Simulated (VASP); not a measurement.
# CdS (P6_3/mmc) in VASP: G0W0 quasiparticle levels with PBE

Aim: the G0W0 quasiparticle levels of CdS with PBE.

Everything below comes from runs of VASP 6.6.1. Logs are shortened: lines on timing, memory, paths and dates and some standing lists are left out, and cuts for length are marked.

## Step 1: The cell of the first run

It takes space group P6_3/mmc (No. 194, hexagonal). Conventional cell: a = 4.409 Å, b = 4.409 Å, c = 5.748 Å, α = 90.00°, β = 90.00°, γ = 120.00°. Cd (site symmetry -6m2) has 5 S at 2.55 to 2.87 Å within 3.4 Å. Within 3.4 Å of S (site symmetry -6m2) lie 5 Cd at 2.55 to 2.87 Å.

## Step 2: G0W0 quasiparticle levels, PBE

The input, POSCAR:

```
CdS
1.0
    4.4085295975      0.0000000000      0.0000000000
   -2.2042647988      3.8178986248      0.0000000000
    0.0000000000      0.0000000000      5.7481181164
Cd S
2 2
Direct
    0.3333333333      0.6666666667      0.2500000000
    0.6666666667      0.3333333333      0.7500000000
    0.6666666667      0.3333333333      0.2500000000
    0.3333333333      0.6666666667      0.7500000000
```

The input, INCAR.step1:

```
SYSTEM = CdS
  PREC = Accurate
  ENCUT = 500
  EDIFF = 1E-8
  ISMEAR = 0
  SIGMA = 0.01
  LREAL = .FALSE.
  LASPH = .TRUE.
  NELM = 80
  ALGO = Normal
  LWAVE = .TRUE.
  LCHARG = .FALSE.
  GGA = PE
```

The input, INCAR.step2:

```
SYSTEM = CdS
  PREC = Accurate
  ENCUT = 500
  EDIFF = 1E-8
  ISMEAR = 0
  SIGMA = 0.01
  LREAL = .FALSE.
  LASPH = .TRUE.
  NELM = 1
  ALGO = Exact
  LWAVE = .TRUE.
  LCHARG = .FALSE.
  GGA = PE
  NBANDS = 271
  LOPTICS = .TRUE.
  ISTART = 1
```

The input, INCAR.step3:

```
SYSTEM = CdS
  PREC = Accurate
  ENCUT = 500
  EDIFF = 1E-8
  ISMEAR = 0
  SIGMA = 0.01
  LREAL = .FALSE.
  LASPH = .TRUE.
  ALGO = EVGW0
  LWAVE = .FALSE.
  LCHARG = .FALSE.
  GGA = PE
  NELMGW = 1
  NBANDS = 271
  ENCUTGW = 60
  NOMEGA = 48
  PRECFOCK = Fast
  ISTART = 1
  NBANDSGW = 26
```

The input, KPOINTS:

```
Automatic mesh
0
G
  3 3 2
  0 0 0
```

Potentials or basis: VASP PAW PBE potentials, release 64 (Cd_GW, S_GW).

The run is started by

```sh
> cat potpaw_PBE.64/Cd_GW/POTCAR potpaw_PBE.64/S_GW/POTCAR > POTCAR
> cp INCAR.step1 INCAR
> mpirun -np 1 vasp_std > vasp.out
> cp INCAR.step2 INCAR
> mpirun -np 1 vasp_std > vasp.out
> cp INCAR.step3 INCAR
> mpirun -np 1 vasp_std > vasp.out
```

OUTCAR:

```text
SYSTEM = CdS
   PREC = Accurate
   ENCUT = 500
   EDIFF = 1E-8
   ISMEAR = 0
   LREAL = .FALSE.
   LASPH = .TRUE.
   GGA = PE
   NELMGW = 1
   ENCUTGW = 60
   PRECFOCK = Fast
   ISTART = 1

 ion  position               nearest neighbor table
   1  0.333  0.667  0.250-   3 2.55   3 2.55   3 2.55   4 2.87   4 2.87
   2  0.667  0.333  0.750-   4 2.55   4 2.55   4 2.55   3 2.87   3 2.87
   3  0.667  0.333  0.250-   1 2.55   1 2.55   1 2.55   2 2.87   2 2.87
   4  0.333  0.667  0.750-   2 2.55   2 2.55   2 2.55   1 2.87   1 2.87

  LATTYP: Found a hexagonal cell.
 ALAT       =     4.4085295975
 C/A-ratio  =     1.3038628843

  Lattice vectors:

 A1 = (   4.4085295975,   0.0000000000,   0.0000000000)
 A2 = (  -2.2042647988,   3.8178986248,   0.0000000000)
 A3 = (   0.0000000000,   0.0000000000,   5.7481181164)

Analysis of symmetry for initial positions (statically):
=====================================================================
 Subroutine PRICEL returns:
 Original cell was already a primitive cell.

 Routine SETGRP: Setting up the symmetry group for a
 hexagonal supercell.

 Subroutine GETGRP returns: Found 24 space group operations
 (whereof 12 operations were pure point group operations)
 out of a pool of 24 trial point group operations.

The static configuration has the point symmetry D_3d.
 The point group associated with its full space group is D_6h.

Analysis of symmetry for dynamics (positions and initial velocities):
=====================================================================
 Subroutine PRICEL returns:
 Original cell was already a primitive cell.

 Routine SETGRP: Setting up the symmetry group for a
 hexagonal supercell.

 Subroutine GETGRP returns: Found 24 space group operations
 (whereof 12 operations were pure point group operations)
 out of a pool of 24 trial point group operations.

The dynamic configuration has the point symmetry D_3d.
 The point group associated with its full space group is D_6h.

 Subroutine INISYM returns: Found 24 space group operations
 (whereof 12 operations are pure point group operations),
 and found     1 'primitive' translations

----------------------------------------------------------------------------------------

                                     Primitive cell

  volume of cell :      96.7484

  direct lattice vectors                    reciprocal lattice vectors
     4.408529598  0.000000000  0.000000000     0.226833001  0.130962094  0.000000000
    -2.204264799  3.817898625  0.000000000     0.000000000  0.261924189  0.000000000
     0.000000000  0.000000000  5.748118116     0.000000000  0.000000000  0.173969981

  length of vectors
     4.408529598  4.408529598  5.748118116     0.261924189  0.261924189  0.173969981

  position of ions in fractional coordinates (direct lattice)
     0.333333333  0.666666667  0.250000000
     0.666666667  0.333333333  0.750000000
     0.666666667  0.333333333  0.250000000
     0.333333333  0.666666667  0.750000000

  ion indices of the primitive-cell ions
   primitive index   ion index
                 1           1
                 2           2
                 3           3
                 4           4

----------------------------------------------------------------------------------------

 KPOINTS: Automatic mesh

Automatic generation of k-mesh.
 Grid dimensions read from file:
 generate k-points for:    3    3    2

 Generating k-lattice:

  Cartesian coordinates                     Fractional coordinates (reciprocal lattice)
     0.075611000  0.043654031  0.000000000     0.333333333  0.000000000  0.000000000
     0.000000000  0.087308063  0.000000000     0.000000000  0.333333333  0.000000000
     0.000000000  0.000000000  0.086984991     0.000000000  0.000000000  0.500000000

  Length of vectors
     0.087308063  0.087308063  0.086984991

  Shift w.r.t. Gamma in fractional coordinates (k-lattice)
     0.000000000  0.000000000  0.000000000

 Subroutine IBZKPT returns following result:
 ===========================================

 Found      6 irreducible k-points:

 Following reciprocal coordinates:
            Coordinates               Weight
  0.000000  0.000000  0.000000      1.000000
  0.333333  0.000000  0.000000      6.000000
  0.333333  0.333333  0.000000      2.000000
  0.000000  0.000000  0.500000      1.000000
  0.333333  0.000000  0.500000      6.000000
  0.333333  0.333333  0.500000      2.000000
   k-points           NKPTS =      6   k-points in BZ     NKDIM =     18   number of bands    NBANDS=    271
   number of dos      NEDOS =    301   number of ions     NIONS =      4
   total plane-waves  NPLWV =  43008
   dimension x,y,z NGX =    32 NGY =   32 NGZ =   42
   dimension x,y,z NGXF=    64 NGYF=   64 NGZF=   84
   ions per type =               2   2
   NGX,Y,Z   is equivalent  to a cutoff of  12.07, 12.07, 12.15 a.u.
   NGXF,Y,Z  is equivalent  to a cutoff of  24.13, 24.13, 24.29 a.u.
 SYSTEM =  CdS
   PREC   = accura    normal or accurate (medium, high low for compatibility)
   ISTART =      1    job   : 0-new  1-cont  2-samecut
   ICHARG =      0    charge: 1-file 2-atom 10-const
   ISPIN  =      1    spin polarized calculation?
   LNONCOLLINEAR =      F non collinear calculations
   LSORBIT =      F    spin-orbit coupling
   LASPH  =      T    aspherical Exc in radial PAW
   ENCUT  =  500.0 eV  36.75 Ry    6.06 a.u.   8.04  8.04 10.48*2*pi/ulx,y,z
   NELM   =     60;   NELMIN=  2; NELMDL=  0     # of ELM steps
   EDIFF  = 0.1E-07   stopping-criterion for ELM
   LREAL  =      F    real-space projection
   EDIFFG = 0.1E-06   stopping-criterion for IOM
   NSW    =      0    number of steps for IOM
   IBRION =     -1    ionic relax: 0-MD 1-quasi-New 2-CG
   NFREE  =      0    steps in history (QN), initial steepest desc. (CG)
   ISIF   =      0    stress and relaxation
   ISYM   =      3    0-nonsym 1-usesym 2-fastsym
   POTIM  = 0.5000    time-step for ionic-motion
   TEBEG  =    0.0;   TEEND  =   0.0 temperature during run
   PSTRESS=    0.0 pullay stress
   NELECT =      36.0000    total number of electrons
   NUPDOWN=      -1.0000    fix difference up-down
   EMIN   =  10.00;   EMAX   =-10.00  energy-range for DOS
   EFERMI =   0.00;   METHOD = LEGACY
   ISMEAR =     0;   SIGMA  =   0.01  broadening in eV -4-tet -1-fermi 0-gaus
   EFERMI_NEDOS =   21; number of points for ismear=-14 and -15
   IALGO  =     38    algorithm
   IMIX   =      4    mixing-type and parameters
     AMIX     =   0.40;   BMIX     =  1.00
     AMIX_MAG =   1.60;   BMIX_MAG =  1.00
  volume/ion in A,a.u.               =      24.19       163.22
  Fermi-wavevector in a.u.,A,eV,Ry     =   1.177500  2.225153 18.864575  1.386507
  Thomas-Fermi vector in A             =   2.313846
   LORBIT       =      0    0 simple, 1 ext, 2 COOP (PROOUT), +10 PAW based schemes
   GGA     = PE    functional components
   LHFCALC =     T    Hartree Fock is set to
   PRECFOCK=fast      Normal, Fast or Accurate (Low or Medium for compatibility)
   ENCUT4O =  -1.0   cutoff for four orbital integrals eV
   NKREDX  =     1    reduce k-point grid by
   NKREDY  =     1    reduce k-point grid by
   NKREDZ  =     1    reduce k-point grid by
   AEXX    =    1.0000 exact exchange contribution
   HFSCREEN=    0.0000 screening length (either q_TF or 0.3 A-1)
   HFSCREENC=   0.0000 screening length for correlation (either q_TF or 0.3 A-1)
   ENCUTFOCK=  -1.0 apply spherical cutoff to Coloumb kernel
   IVDW    =     0    specifies the selected vdW correction
   LEPSILON=     F    determine dielectric tensor
   LRPA    =     F    only Hartree local field effects (RPA)
   LRPAFORCE           =     F    calculate RPA forces
   ENCUTGW             =  60.0    cutoff for response function in eV
   ENCUTGWSOFT         =  48.0    soft cutoff for Coulomb kernel in GW response function in eV
   ENCUTLF             =  -1.0    cutoff for local field effects
   NELMGW              =     1    number of iterations in solving QP/BSE equation
   NELMHF              =     1    number of iterations in the inner HF iteration
   NKREDLFX            =     1    NKREDLFY  =   1   NKREDLFZ  =   1
 non-spin polarized calculation
 Gauss-broadening in eV      SIGMA  =   0.01
  energy-cutoff  :      500.00
  volume of cell :       96.75
 maximum number of plane-waves:      2502
  NGX = 18; NGY = 18; NGZ = 24
   NGX = 17   NGY = 17   NGZ = 21
 maximum number of plane-waves:       109
 NGX is ok and might be reduce to    14

 QP shifts <psi_nk| G(iteration)W_0 |psi_nk>: iteration 1
 for sc-GW calculations column KS-energies equals QP-energies in previous step
 and V_xc(KS)=  KS-energies - (<T + V_ion + V_H > + <T+V_H+V_ion>^1  + <V_x>^1)

 k-point   1 :       0.0000    0.0000    0.0000
  band No.  KS-energies  QP-energies   sigma(KS)   V_xc(KS)     V^pw_x(r,r')   Z            occupation Imag(sigma)

      1      -9.4467      -9.5500     -13.0793     -12.9138     -20.8396       0.6240       2.0000       1.1456
      2      -8.7509      -8.9344     -14.0069     -13.7122     -21.5490       0.6229       2.0000       0.9942
      3      -4.8558      -6.4321     -17.4383     -15.1726     -22.8897       0.6957       2.0000       0.3768
      4      -4.8558      -6.4321     -17.4383     -15.1726     -22.8897       0.6957       2.0000       0.3768
      5      -4.8432      -6.4267     -17.4651     -15.1794     -22.9190       0.6928       2.0000       0.3668
      6      -4.8432      -6.4267     -17.4651     -15.1794     -22.9190       0.6928       2.0000       0.3668
[... 18 lines left out ...]
     25      11.8865      12.0606      -9.3590      -9.6034      -4.3581       0.7127       0.0000      -0.2075
     26      12.0735      11.9374      -7.6528      -7.4719      -2.7958       0.7520       0.0000      -0.2069

 k-point   2 :       0.3333    0.0000    0.0000
  band No.  KS-energies  QP-energies   sigma(KS)   V_xc(KS)     V^pw_x(r,r')   Z            occupation Imag(sigma)

      1      -9.1228      -9.2498     -13.4411     -13.2395     -21.0906       0.6300       2.0000       1.1014
      2      -8.7127      -8.8883     -14.0186     -13.7432     -21.5601       0.6377       2.0000       1.0174
      3      -4.7007      -6.3114     -17.6625     -15.3504     -23.0962       0.6966       2.0000       0.3646
      4      -4.6838      -6.3054     -17.5988     -15.2734     -23.0376       0.6974       2.0000       0.3741
      5      -4.6533      -6.2737     -17.7250     -15.3979     -23.1595       0.6963       2.0000       0.3580
      6      -4.6153      -6.2081     -17.5308     -15.2456     -22.9597       0.6970       2.0000       0.3782
[... 108 lines left out ...]
     25      10.7370      11.0904      -9.5658     -10.0459      -4.8337       0.7360       0.0000      -0.1325
     26      10.7370      11.0904      -9.5658     -10.0459      -4.8337       0.7360       0.0000      -0.1325

 k-point   6 :       0.3333    0.3333    0.5000
  band No.  KS-energies  QP-energies   sigma(KS)   V_xc(KS)     V^pw_x(r,r')   Z            occupation Imag(sigma)

      1      -8.7360      -8.8522     -13.8176     -13.6371     -21.4065       0.6436       2.0000       1.0679
      2      -8.7360      -8.8522     -13.8176     -13.6371     -21.4065       0.6436       2.0000       1.0679
      3      -4.7456      -6.3789     -17.5490     -15.1910     -23.0290       0.6927       2.0000       0.3759
      4      -4.7456      -6.3789     -17.5490     -15.1910     -23.0290       0.6927       2.0000       0.3759
      5      -4.6068      -6.2617     -17.8065     -15.4439     -23.2077       0.7005       2.0000       0.3514
      6      -4.6068      -6.2617     -17.8065     -15.4439     -23.2077       0.7005       2.0000       0.3514
[... 18 lines left out ...]
     25      10.7251      11.0848      -9.3968      -9.8807      -4.4781       0.7432       0.0000      -0.1699
     26      10.7251      11.0848      -9.3968      -9.8807      -4.4781       0.7432       0.0000      -0.1699
```

Wall time 5.9 min (1 thread of Intel Xeon Platinum 8559C (Emerald Rapids), shared host); peak memory 1.2 GiB.

Results:

| Property | Result |
| --- | --- |
| Quasiparticle gap | 1.57 eV |
| Least direct quasiparticle gap | 1.89 eV |
| Band gap of the starting levels on the mesh | 0.97 eV |
| Least direct gap of the starting levels on the mesh | 1.24 eV |

Caveat: the k points lie up to 0.55 Å⁻¹ apart; bands, screening cutoff and mesh are small and nothing is extrapolated, so the quasiparticle values aren't converged.
